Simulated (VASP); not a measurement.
# BP (F-43m) in VASP: a series of runs

BP is run at these levels: PBE; tasks: single point, relaxation of cell and atoms.

Program: VASP 6.6.1. These are calculated values, not measurements. Logs are shortened: lines on timing, memory, paths and dates and some standing lists are left out, and cuts for length are marked.

### Step 1. The cell of the first run

Symmetry: F-43m, No. 216, cubic system. Conventional cell: a = 4.397 Å, b = 4.397 Å, c = 4.397 Å, α = 90.00°, β = 90.00°, γ = 90.00°. Within 2.5 Å of B (site symmetry -43m) lie 4 P at 1.90 Å. Within 2.5 Å of P (site symmetry -43m) lie 4 B at 1.90 Å.

### Step 2. Single point, PBE

INCAR

```
SYSTEM = BP
ALGO = Normal ; EDIFF = 1E-6
ENCUT = 500 ; GGA = PE
GGA_COMPAT = .FALSE. ; ISIF = 2
ISMEAR = 0 ; LASPH = .TRUE.
LCHARG = .FALSE. ; LREAL = .FALSE.
LWAVE = .FALSE. ; NBANDS = 11
NELM = 120 ; PREC = Accurate
SIGMA = 0.01
```

KPOINTS

```
k-points
0
G
  10 10 10
  0 0 0
```

POSCAR

```
BP
1.0
    0.0000000000      2.1982866375      2.1982866375
    2.1982866375      0.0000000000      2.1982866375
    2.1982866375      2.1982866375      0.0000000000
B P
1 1
Direct
    0.0000000000      0.0000000000      0.0000000000
    0.7500000000      0.7500000000      0.7500000000
```

Potentials or basis: VASP PAW PBE potentials, release 64 (B, P).

Started as:

```sh
$ cat potpaw_PBE.64/B/POTCAR potpaw_PBE.64/P/POTCAR > POTCAR
$ mpirun -np 1 vasp_std > vasp.out
```

OUTCAR:

```text
SYSTEM = BP
   EDIFF = 1E-6
   ENCUT = 500
   GGA = PE
   ISIF = 2
   ISMEAR = 0
   LASPH = .TRUE.
   LREAL = .FALSE.
   NELM = 120
   PREC = Accurate

 ion  position               nearest neighbor table
   1  0.000  0.000  0.000-   2 1.90   2 1.90   2 1.90   2 1.90
   2  0.750  0.750  0.750-   1 1.90   1 1.90   1 1.90   1 1.90

  LATTYP: Found a face centered cubic cell.
 ALAT       =     4.3965732750

  Lattice vectors:

 A1 = (   0.0000000000,   2.1982866375,   2.1982866375)
 A2 = (   2.1982866375,   0.0000000000,   2.1982866375)
 A3 = (   2.1982866375,   2.1982866375,   0.0000000000)

Analysis of symmetry for initial positions (statically):
=====================================================================
 Subroutine PRICEL returns:
 Original cell was already a primitive cell.

 Routine SETGRP: Setting up the symmetry group for a
 face centered cubic supercell.

 Subroutine GETGRP returns: Found 24 space group operations
 (whereof 24 operations were pure point group operations)
 out of a pool of 48 trial point group operations.

The static configuration has the point symmetry T_d .

Analysis of symmetry for dynamics (positions and initial velocities):
=====================================================================
 Subroutine PRICEL returns:
 Original cell was already a primitive cell.

 Routine SETGRP: Setting up the symmetry group for a
 face centered cubic supercell.

 Subroutine GETGRP returns: Found 24 space group operations
 (whereof 24 operations were pure point group operations)
 out of a pool of 48 trial point group operations.

The dynamic configuration has the point symmetry T_d .

 Subroutine INISYM returns: Found 24 space group operations
 (whereof 24 operations are pure point group operations),
 and found     1 'primitive' translations

----------------------------------------------------------------------------------------

                                     Primitive cell

  volume of cell :      21.2463

  direct lattice vectors                    reciprocal lattice vectors
     0.000000000  2.198286637  2.198286637    -0.227449865  0.227449865  0.227449865
     2.198286637  0.000000000  2.198286637     0.227449865 -0.227449865  0.227449865
     2.198286637  2.198286637  0.000000000     0.227449865  0.227449865 -0.227449865

  length of vectors
     3.108846777  3.108846777  3.108846777     0.393954723  0.393954723  0.393954723

  position of ions in fractional coordinates (direct lattice)
     0.000000000  0.000000000  0.000000000
     0.750000000  0.750000000  0.750000000

  ion indices of the primitive-cell ions
   primitive index   ion index
                 1           1
                 2           2

----------------------------------------------------------------------------------------

 KPOINTS: k-points

Automatic generation of k-mesh.
 Grid dimensions read from file:
 generate k-points for:   10   10   10

 Generating k-lattice:

  Cartesian coordinates                     Fractional coordinates (reciprocal lattice)
    -0.022744987  0.022744987  0.022744987     0.100000000  0.000000000  0.000000000
     0.022744987 -0.022744987  0.022744987     0.000000000  0.100000000  0.000000000
     0.022744987  0.022744987 -0.022744987     0.000000000  0.000000000  0.100000000

  Length of vectors
     0.039395472  0.039395472  0.039395472

  Shift w.r.t. Gamma in fractional coordinates (k-lattice)
     0.000000000  0.000000000  0.000000000

 Subroutine IBZKPT returns following result:
 ===========================================

 Found     47 irreducible k-points:

 Following reciprocal coordinates:
            Coordinates               Weight
  0.000000  0.000000  0.000000      1.000000
  0.100000  0.000000  0.000000      8.000000
  0.200000  0.000000  0.000000      8.000000
  0.300000  0.000000  0.000000      8.000000
  0.400000  0.000000  0.000000      8.000000
  0.500000  0.000000  0.000000      4.000000
[... 16 lines left out ...]
  0.300000  0.300000  0.000000      6.000000
  0.400000  0.300000  0.000000     24.000000
 [... further k-points ...]
   k-points           NKPTS =     47   k-points in BZ     NKDIM =     47   number of bands    NBANDS=     11
   number of dos      NEDOS =    301   number of ions     NIONS =      2
   total plane-waves  NPLWV =  13824
   dimension x,y,z NGX =    24 NGY =   24 NGZ =   24
   dimension x,y,z NGXF=    48 NGYF=   48 NGZF=   48
   ions per type =               1   1
   NGX,Y,Z   is equivalent  to a cutoff of  12.83, 12.83, 12.83 a.u.
   NGXF,Y,Z  is equivalent  to a cutoff of  25.67, 25.67, 25.67 a.u.
 SYSTEM =  BP
   PREC   = accura    normal or accurate (medium, high low for compatibility)
   ISTART =      0    job   : 0-new  1-cont  2-samecut
   ICHARG =      2    charge: 1-file 2-atom 10-const
   ISPIN  =      1    spin polarized calculation?
   LNONCOLLINEAR =      F non collinear calculations
   LSORBIT =      F    spin-orbit coupling
   LASPH  =      T    aspherical Exc in radial PAW
   ENCUT  =  500.0 eV  36.75 Ry    6.06 a.u.   5.67  5.67  5.67*2*pi/ulx,y,z
   NELM   =    120;   NELMIN=  2; NELMDL= -5     # of ELM steps
   EDIFF  = 0.1E-05   stopping-criterion for ELM
   LREAL  =      F    real-space projection
   EDIFFG = 0.1E-04   stopping-criterion for IOM
   NSW    =      0    number of steps for IOM
   IBRION =     -1    ionic relax: 0-MD 1-quasi-New 2-CG
   NFREE  =      0    steps in history (QN), initial steepest desc. (CG)
   ISIF   =      2    stress and relaxation
   ISYM   =      2    0-nonsym 1-usesym 2-fastsym
   POTIM  = 0.5000    time-step for ionic-motion
   TEBEG  =    0.0;   TEEND  =   0.0 temperature during run
   PSTRESS=    0.0 pullay stress
   NELECT =       8.0000    total number of electrons
   NUPDOWN=      -1.0000    fix difference up-down
   EMIN   =  10.00;   EMAX   =-10.00  energy-range for DOS
   EFERMI =   0.00;   METHOD = LEGACY
   ISMEAR =     0;   SIGMA  =   0.01  broadening in eV -4-tet -1-fermi 0-gaus
   EFERMI_NEDOS =   21; number of points for ismear=-14 and -15
   IALGO  =     38    algorithm
   IMIX   =      4    mixing-type and parameters
     AMIX     =   0.40;   BMIX     =  1.00
     AMIX_MAG =   1.60;   BMIX_MAG =  1.00
  volume/ion in A,a.u.               =      10.62        71.69
  Fermi-wavevector in a.u.,A,eV,Ry     =   1.182162  2.233963 19.014253  1.397508
  Thomas-Fermi vector in A             =   2.318422
   LORBIT       =      0    0 simple, 1 ext, 2 COOP (PROOUT), +10 PAW based schemes
   GGA     = PE    functional components
   LHFCALC =     F    Hartree Fock is set to
   AEXX    =    0.0000 exact exchange contribution
   IVDW    =     0    specifies the selected vdW correction
   LEPSILON=     F    determine dielectric tensor
   LRPA    =     F    only Hartree local field effects (RPA)
 non-spin polarized calculation
 Gauss-broadening in eV      SIGMA  =   0.01
  energy-cutoff  :      500.00
  volume of cell :       21.25
 maximum number of plane-waves:       549
   NGX = 11   NGY = 11   NGZ = 11

 number of electron       8.0000000 magnetization

 Free energy of the ion-electron system (eV)
  ---------------------------------------------------
  ext. energy  EPLUGINS =         0.00000000
  ---------------------------------------------------
  free energy    TOTEN  =       -12.80234891 eV

  energy without entropy =      -12.80234891  energy(sigma->0) =      -12.80234891

 E-fermi :   8.7449     XC(G=0): -11.3204

 val. band max:        8.5923767525   @ k =   0.0000   0.0000   0.0000
 cond. band min:       9.6982129664   @ k =   0.4000   0.4000   0.0000
 fundamental gap:      1.1058362139
 Fermi energy:         8.7449059602

 k-point     1 :       0.0000    0.0000    0.0000
  band No.  band energies     occupation
      1      -7.7395      2.00000
      2       8.5924      2.00000
      3       8.5924      2.00000
      4       8.5924      2.00000
      5      12.1532      0.00000
      6      12.1532      0.00000
      7      12.1532      0.00000
      8      17.4523      0.00000
      9      20.7923      0.00000
     10      21.0050      0.00000
     11      21.0050      0.00000

 k-point     2 :       0.1000    0.0000    0.0000
  band No.  band energies     occupation
      1      -7.5449      2.00000
      2       7.2198      2.00000
      3       8.2739      2.00000
      4       8.2739      2.00000
      5      12.5955      0.00000
      6      12.5955      0.00000
      7      12.6798      0.00000
      8      17.8656      0.00000
      9      20.2567      0.00000
     10      20.2567      0.00000
     11      21.4179      0.00000

 k-point     3 :       0.2000    0.0000    0.0000
  band No.  band energies     occupation
      1      -6.9673      2.00000
      2       4.7341      2.00000
      3       7.6764      2.00000
      4       7.6764      2.00000
      5      13.0390      0.00000
      6      13.3485      0.00000
      7      13.3485      0.00000
      8      18.7233      0.00000
      9      19.6189      0.00000
     10      19.6189      0.00000
     11      22.3265      0.00000

 k-point     4 :       0.3000    0.0000    0.0000
  band No.  band energies     occupation
      1      -6.0333      2.00000
      2       2.2079      2.00000
      3       7.1589      2.00000
      4       7.1589      2.00000
      5      13.0503      0.00000
      6      13.6214      0.00000
      7      13.6214      0.00000
      8      19.2052      0.00000
      9      20.3077      0.00000
     10      20.3077      0.00000
     11      22.7640      0.00000
[... 239 lines left out ...]
 k-point    22 :      -0.2000    0.2000    0.0000
  band No.  band energies     occupation
      1      -5.7174      2.00000
      2       3.1128      2.00000
      3       4.0475      2.00000
      4       7.2743      2.00000
      5      13.2920      0.00000
      6      14.1716      0.00000
      7      15.4102      0.00000
      8      17.6136      0.00000
      9      18.1762      0.00000
     10      22.9517      0.00000
     11      25.7173      0.00000

 k-point    23 :       0.3000    0.3000    0.0000
  band No.  band energies     occupation
      1      -5.4489      2.00000
      2       3.6696      2.00000
      3       5.0931      2.00000
      4       5.0931      2.00000
      5      10.0470      0.00000
      6      12.4419      0.00000
      7      18.0768      0.00000
      8      18.0768      0.00000
      9      22.9444      0.00000
     10      23.4229      0.00000
     11      26.4351      0.00000

 k-point    24 :       0.4000    0.3000    0.0000
  band No.  band energies     occupation
      1      -4.5452      2.00000
      2       2.2268      2.00000
      3       4.1856      2.00000
      4       4.7777      2.00000
      5      10.3279      0.00000
      6      12.1815      0.00000
      7      18.6964      0.00000
      8      18.7955      0.00000
      9      23.7409      0.00000
     10      24.4206      0.00000
     11      27.0951      0.00000

 [... further k-points ...]

------------------------ aborting loop because EDIFF is reached ----------------------------------------

  FORCE on cell =-STRESS in cart. coord.  units (eV):
  Direction    XX          YY          ZZ          XY          YZ          ZX
  --------------------------------------------------------------------------------------
  -------------------------------------------------------------------------------------
  Total        2.6072946      2.6072946      2.6072946     -0.0000000      0.0000000     -0.0000000
  in kB      196.6154940    196.6154940    196.6154940     -0.0000000      0.0000000     -0.0000000
  external PRESSURE =     196.6154940 kB  Pullay stress =       0.0000000 kB

 VOLUME and BASIS-vectors are now :
 -----------------------------------------------------------------------------
  energy-cutoff  :      500.00
  volume of cell :       21.25
      direct lattice vectors                 reciprocal lattice vectors
     0.000000000  2.198286637  2.198286637    -0.227449865  0.227449865  0.227449865
     2.198286637  0.000000000  2.198286637     0.227449865 -0.227449865  0.227449865
     2.198286637  2.198286637  0.000000000     0.227449865  0.227449865 -0.227449865

 POSITION                                       TOTAL-FORCE (eV/Angst)
 -----------------------------------------------------------------------------------
      0.00000      0.00000      0.00000         0.000000      0.000000      0.000000
      3.29743      3.29743      3.29743        -0.000000     -0.000000     -0.000000
 -----------------------------------------------------------------------------------
    total drift:                               -0.000000     -0.000000     -0.000000

  FREE ENERGIE OF THE ION-ELECTRON SYSTEM (eV)
  ---------------------------------------------------
  free  energy   TOTEN  =       -12.8023489087 eV

  energy  without entropy=      -12.8023489087  energy(sigma->0) =      -12.80234891
```

Wall time 10 s (1 thread of Intel Xeon 8259CL, shared host); peak memory 0.14 GiB.

What came out:

| Property | Result |
| --- | --- |
| Free energy | -12.8023 eV |
| Pressure | 19.7 GPa |
| Band gap on the k mesh | 1.11 eV (least direct gap 3.56 eV) |

Caveat: the cell stands under pressure. A k mesh can miss the band edges.

### Step 3. Relaxation of cell and atoms, PBE, target pressure 20 GPa, at which the enthalpy is minimised

This run uses another cell than the first one, of 11.76 Å³/atom.

INCAR

```
SYSTEM = BP
PREC     = Accurate       ! precision mode
ENCUT    = 500            ! plane-wave cutoff, eV
EDIFF    = 1E-7           ! SCF threshold, eV
ISMEAR   = 0              ! smearing method
SIGMA    = 0.01           ! smearing width, eV
LREAL    = .FALSE.        ! projectors in reciprocal space
LASPH    = .TRUE.         ! aspherical terms in the spheres
NELM     = 120            ! most SCF steps
ALGO     = Normal         ! electronic algorithm
ISIF     = 3              ! what is computed and relaxed
LWAVE    = .FALSE.        ! write WAVECAR
LCHARG   = .FALSE.        ! write CHGCAR
GGA      = PE             ! functional
IBRION   = 2              ! ionic algorithm
NSW      = 80             ! ionic steps
EDIFFG   = -0.001         ! ionic threshold
PSTRESS  = 200.0        
GGA_COMPAT= .FALSE.      
NELMIN   = 4
```

KPOINTS

```
Automatic mesh
0
G
  10 10 10
  0 0 0
```

POSCAR

```
BP
1.0
    0.0000000000      2.2741906187      2.2741906187
    2.2741906187      0.0000000000      2.2741906187
    2.2741906187      2.2741906187      0.0000000000
B P
1 1
Direct
    0.0000000000      0.0000000000      0.0000000000
    0.7500000000      0.7500000000      0.7500000000
```

Potentials or basis: VASP PAW PBE potentials, release 64 (B, P).

Started as:

```sh
$ cat potpaw_PBE.64/B/POTCAR potpaw_PBE.64/P/POTCAR > POTCAR
$ mpirun -np 1 vasp_std > vasp.out
```

Run time: 25 s. Hardware: 1 thread of Intel Xeon 8259CL, shared host; peak memory 0.14 GiB.

It converged, with:

```yaml
Free_energy: -12.7995 eV
Relaxed_volume: 10.61 Å³/atom
Relaxed_cell: a = 3.107 Å, b = 3.107 Å, c = 3.107 Å, α = 60.00°, β = 60.00°, γ = 60.00°
Space_group_after_relaxing_to_0.1_Å: F-43m (No. 216)
Energy_change_on_relaxing_the_run_minimises_the_enthalpy: +65.5 meV/atom
Ionic_steps: 7
Pressure_after_relaxing: 20.0 GPa
Band_gap_on_the_k_mesh: 1.10 eV (least direct gap 3.56 eV)
```

The path:
```csv
step,energy change (eV),largest force (eV/Å),pressure (GPa),volume (Å³)
1,0.0000,0.0000,-0.21,23.52
2,0.6628,0.0000,54.17,18.83
3,0.1242,0.0000,19.40,21.27
4,0.1303,0.0000,19.93,21.22
5,0.1359,0.0000,20.42,21.18
6,0.1264,0.0000,19.59,21.25
7,0.1311,0.0000,20.00,21.21
```

Final structure:
```cif
data_structure
_symmetry_space_group_name_H-M 'P 1'
_symmetry_Int_Tables_number 1
_cell_length_a 3.1073
_cell_length_b 3.1073
_cell_length_c 3.1073
_cell_angle_alpha 60.000
_cell_angle_beta 60.000
_cell_angle_gamma 60.000
_cell_volume 21.21
loop_
_atom_site_label
_atom_site_type_symbol
_atom_site_fract_x
_atom_site_fract_y
_atom_site_fract_z
_atom_site_occupancy
B1 B 0.00000 0.00000 0.00000 1
P1 P 0.75000 0.75000 0.75000 1
```

Levels at points of the mesh, in eV from the valence-band top:
```tsv
k point	band 2	band 3	band 4	band 5	band 6	band 7
(0.00, 0.00, 0.00)	0.00	0.00	0.00	3.56	3.56	3.56
(0.50, 0.00, 0.00)	-9.75	-1.87	-1.87	4.37	4.77	4.77
(0.50, 0.50, 0.00)	-9.09	-4.47	-4.47	1.13	1.57	13.05
```

Caveat: the cell is relaxed towards a set pressure, so the run minimises the enthalpy, not the energy. A k mesh can miss the band edges.

### Step 4. Single point, PBE

This run uses another cell than the first one, of 11.76 Å³/atom.

INCAR

```
PREC = Accurate
ENCUT = 500
EDIFF = 1E-6
ISMEAR = 0
SIGMA = 0.05
LREAL = F
LASPH = T
NELM = 120
ALGO = Normal
ISIF = 2
LWAVE = F
LCHARG = F
GGA = PE
NBANDS = 11
GGA_COMPAT = F
```

KPOINTS

```
regular mesh
0
Gamma
  10 10 10
```

POSCAR

```
BP
1.0
    0.0000000000      2.2741518655      2.2741518655
    2.2741518655      0.0000000000      2.2741518655
    2.2741518655      2.2741518655      0.0000000000
B P
1 1
Direct
    0.0000000000      0.0000000000      0.0000000000
    0.7500000000      0.7500000000      0.7500000000
```

Started as:

```sh
$ cat potpaw_PBE.64/B/POTCAR potpaw_PBE.64/P/POTCAR > POTCAR
$ mpirun -np 1 vasp_std > vasp.out
```

Wall time 8 s (1 thread of AMD EPYC 7R13 (Zen 3), shared host); peak memory 0.11 GiB.

Results (log left out):

- Free energy: -12.9306 eV
- Pressure: -0.2 GPa
- Band gap on the k mesh: 1.25 eV (least direct gap 3.39 eV)

Levels at points of the mesh, in eV from the valence-band top:
```tsv
k point	band 1	band 2	band 3	band 4	band 5	band 6	band 7	band 8	band 9
(0.00, 0.00, 0.00)	-15.40	0.00	0.00	0.00	3.39	3.39	3.39	7.27	11.47
(0.50, 0.00, 0.00)	-12.10	-8.98	-1.75	-1.75	3.74	4.71	4.71	10.10	14.58
(0.50, 0.50, 0.00)	-10.58	-8.55	-4.09	-4.09	1.35	1.67	12.06	12.06	15.15
```

A k mesh can miss the band edges.

### Step 5. Single point, PBE

INCAR, as its differences from that of step 4:

```diff
@@ -11,5 +11,7 @@
 LWAVE = F
-LCHARG = F
+LCHARG = T
 GGA = PE
-NBANDS = 11
+LELF = T
+LVHAR = T
+NBANDS = 26
 GGA_COMPAT = F
```

KPOINTS

```
Automatic mesh
0
Gamma
  6 6 6
```

POSCAR

```
BP
1.0
    4.5483037310      0.0000000000      0.0000000000
    0.0000000000     -4.5483037310      0.0000000000
    0.0000000000      0.0000000000     -4.5483037310
B P
4 4
Direct
    0.0000000000      0.0000000000      0.0000000000
    0.5000000000      0.5000000000      0.0000000000
    0.5000000000      0.0000000000      0.5000000000
    0.0000000000      0.5000000000      0.5000000000
    0.7500000000      0.7500000000      0.7500000000
    0.2500000000      0.2500000000      0.7500000000
    0.2500000000      0.7500000000      0.2500000000
    0.7500000000      0.2500000000      0.2500000000
```

Started as:

```sh
$ cat potpaw_PBE.64/B/POTCAR potpaw_PBE.64/P/POTCAR > POTCAR
$ mpirun -np 1 vasp_std > vasp.out
```

Run time: 34 s. Hardware: 1 thread of AMD EPYC 7R13 (Zen 3), shared host; peak memory 0.18 GiB.

Results (log left out):

```yaml
Free_energy: -51.7231 eV
Pressure: -0.2 GPa
Band_gap_on_the_k_mesh: 1.25 eV
```

Levels at points of the mesh, in eV from the valence-band top:
```csv
k point,band 13,band 14,band 15,band 16,band 17,band 18,band 19,band 20
"(0.00, 0.00, 0.00)",-4.09,0.00,0.00,0.00,1.35,1.35,1.35,1.67
"(0.50, 0.00, 0.00)",-2.72,-2.72,-2.72,-2.72,1.82,1.82,4.95,4.95
"(0.50, 0.50, 0.00)",-1.92,-1.92,-1.92,-1.92,3.85,3.85,3.85,3.85
"(0.50, 0.50, 0.50)",-1.75,-1.75,-1.75,-1.75,3.74,3.74,3.74,3.74
```

### Step 6. Summary

| task | cell | k mesh | smearing | gap on the mesh (eV) | pressure (GPa) |
| --- | --- | --- | --- | --- | --- |
| single point | a = 3.109 Å, angles 60.0°, 2 atoms, atomic positions A | 10 × 10 × 10 | gaussian 0.01 eV | 1.11 | 19.7 |
| relaxation of cell and atoms | relaxed to 20 GPa from a = 3.216 Å, angles 60.0°, 2 atoms, atomic positions A | 10 × 10 × 10 | gaussian 0.01 eV | 1.10 | 20.0 |
| single point | a = 3.216 Å, angles 60.0°, 2 atoms, atomic positions A | 10 × 10 × 10 | gaussian 0.05 eV | 1.25 | -0.2 |
| single point | a = 4.548 Å, 8 atoms, atomic positions B | 6 × 6 × 6 | gaussian 0.05 eV | 1.25 | -0.2 |

Alike in all rows: level PBE; potentials or basis VASP PAW PBE potentials, release 64 (B, P); no spin polarisation; cutoff (eV) 500.

Caveats: the cell stands under pressure (at least some runs); the cell is relaxed towards a set pressure, so the run minimises the enthalpy, not the energy (at least some runs).

Absolute energies hang on the potentials; compare differences alone.
